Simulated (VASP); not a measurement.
Write the native input for VASP 6.6.1 that does the following.

```
Task                   : electric field gradients
Functional             : PBE
Potentials or basis    : VASP PAW PBE potentials, release 64 (Si, N)
Cutoff                 : 520 eV
k mesh                 : 4 × 4 × 9
Occupations            : fermi-dirac, width 0.02 eV
Spin                   : no spin polarisation
Dipole correction      : no
Further INCAR settings : ALGO = Normal; EDIFF = 1e-08; NBANDS = 45
```

The structure of Si3N4 lies in POSCAR:

```
Si3N4
1.0
    7.6140000000      0.0000000000      0.0000000000
   -3.8070000000      6.5939174244      0.0000000000
    0.0000000000      0.0000000000      2.9123000000
Si N
6 8
Direct
    0.1799000000      0.7733000000      0.2500000000
    0.4066000000      0.1799000000      0.7500000000
    0.2267000000      0.4066000000      0.2500000000
    0.8201000000      0.2267000000      0.7500000000
    0.5934000000      0.8201000000      0.2500000000
    0.7733000000      0.5934000000      0.7500000000
    0.3333333333      0.6666666667      0.2500000000
    0.6666666667      0.3333333333      0.7500000000
    0.3356000000      0.0330000000      0.2500000000
    0.3026000000      0.3356000000      0.7500000000
    0.9670000000      0.3026000000      0.2500000000
    0.6644000000      0.9670000000      0.7500000000
    0.6974000000      0.6644000000      0.2500000000
    0.0330000000      0.6974000000      0.7500000000
```

The input as run:

INCAR

```
ALGO     = Normal         # electronic algorithm
EDIFF    = 1E-8           # SCF threshold, eV
ENCUT    = 520            # plane-wave cutoff, eV
GGA      = PE             # functional
ISIF     = 2              # what is computed and relaxed
ISMEAR   = -1             # smearing method
LASPH    = True           # aspherical terms in the spheres
LCHARG   = False          # write CHGCAR
LEFG     = True         
LREAL    = False          # projectors in reciprocal space
LWAVE    = False          # write WAVECAR
NBANDS   = 45             # bands
NELM     = 100            # most SCF steps
PREC     = Accurate       # precision mode
SIGMA    = 0.02           # smearing width, eV
```

KPOINTS

```
k-points
0
Gamma
  4 4 9
```

Potentials or basis: VASP PAW PBE potentials, release 64 (Si, N).

Launch:

```console
$ cat potpaw_PBE.64/Si/POTCAR potpaw_PBE.64/N/POTCAR > POTCAR
$ mpirun -np 1 vasp_std > vasp.out
```

Results of the run:

- Pressure: 4.5 GPa
- Largest force: 0.544 eV/Å
- Band gap on the k mesh: 4.30 eV (least direct gap 4.48 eV)
- Largest electric field gradient by atom: Si -8.4; N -45.6, -47.6 (each value once) V/Å²

Caveat: the cell stands under pressure; without QUAD_EFG the Cq values of the log hold for a quadrupole moment of 1 mb, not for the nuclei.

It took 2.1 min on 1 thread of AMD EPYC 9R45 (Zen 5) (shared host), peak memory 0.27 GiB.
